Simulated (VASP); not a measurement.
Set up this calculation in VASP 6.6.1, as the native input.

```
Task                   : single point
Functional             : PBE
Potentials or basis    : VASP PAW PBE potentials, release 64 (W_sv, Se)
Cutoff                 : 400 eV
k mesh                 : 1 × 1 × 1
Occupations            : gaussian, width 0.05 eV
Spin                   : no spin polarisation
Dipole correction      : no
Further INCAR settings : ALGO = Normal; EDIFF = 1e-06; NBANDS = 140; NELMDL = -8
```

The structure of W9Se19 lies in POSCAR:

```
W9Se19
1.0
    9.9600000000      0.0000000000      0.0000000000
   -4.9800000000      8.6256130000      0.0000000000
    0.0000000000      0.0000000000     16.1500000000
W Se
9 19
Direct
    0.0039344289     -0.0047731100      0.1584217957
   -0.0033390900      0.3250378843      0.1571466254
    0.0038535217      0.6597982080      0.1580060062
    0.3349779814     -0.0057506637      0.1576186997
    0.3367252210      0.3264048596      0.1607597523
    0.3381417529      0.6665762770      0.1580970279
    0.6704850115     -0.0069976476      0.1575440867
    0.6694137794      0.3287857918      0.1571964087
    0.6682999407      0.6596173513      0.1586533127
    0.2251578635      0.1040482572      0.2625085449
    0.2258578378      0.1077154748      0.0551587616
    0.2183678499      0.4432901175      0.2601018576
    0.2251567153      0.4389541937      0.0578152941
    0.2265092764      0.7741163440      0.2615402477
    0.2250378851      0.7728482602      0.0540265635
    0.5590229347      0.1052781988      0.2602762848
    0.5585698235      0.1048952695      0.0544958514
    0.5596470607      0.4382322740      0.2624601238
    0.5557706860      0.4379921752      0.0551323839
    0.5591292559      0.7725808009      0.2617462539
    0.5596204422      0.7714495190      0.0543588854
    0.8912095812      0.1049229776      0.2612986997
    0.8915534573      0.1031918543      0.0538360372
    0.8894671671      0.4366431696      0.2608854489
    0.8907986869      0.4391311087      0.0534700310
    0.8923895050      0.7713294116      0.2612572755
    0.8917995381      0.7715293974      0.0555313313
    0.1631344551      0.4789152956      0.3959807430
```

The input as run:

INCAR

```
PREC     = Accurate       # precision mode
ENCUT    = 400            # plane-wave cutoff, eV
EDIFF    = 1E-6           # SCF threshold, eV
ISMEAR   = 0              # smearing method
SIGMA    = 0.05           # smearing width, eV
LREAL    = False          # projectors in reciprocal space
LASPH    = True           # aspherical terms in the spheres
NELM     = 120            # most SCF steps
ALGO     = Normal         # electronic algorithm
ISIF     = 2              # what is computed and relaxed
LWAVE    = False          # write WAVECAR
LCHARG   = False          # write CHGCAR
GGA      = PE             # functional
NBANDS   = 140            # bands
GGA_COMPAT= False        
NELMDL   = -8
```

KPOINTS

```
Automatic mesh
0
Gamma
  1 1 1
```

Potentials or basis: VASP PAW PBE potentials, release 64 (W_sv, Se).

Command:

```console
$ cat potpaw_PBE.64/W_sv/POTCAR potpaw_PBE.64/Se/POTCAR > POTCAR
$ mpirun -np 1 vasp_gam > vasp.out
```

It gave:

```json
{"Largest force": "0.607 eV/Å"}
```

Caveat: the k points lie up to 0.73 Å⁻¹ apart.

It took 5.1 min on 1 thread of Intel(R) Xeon(R) 6975P-C (Granite Rapids), with other jobs on the host, peak memory 0.95 GiB.
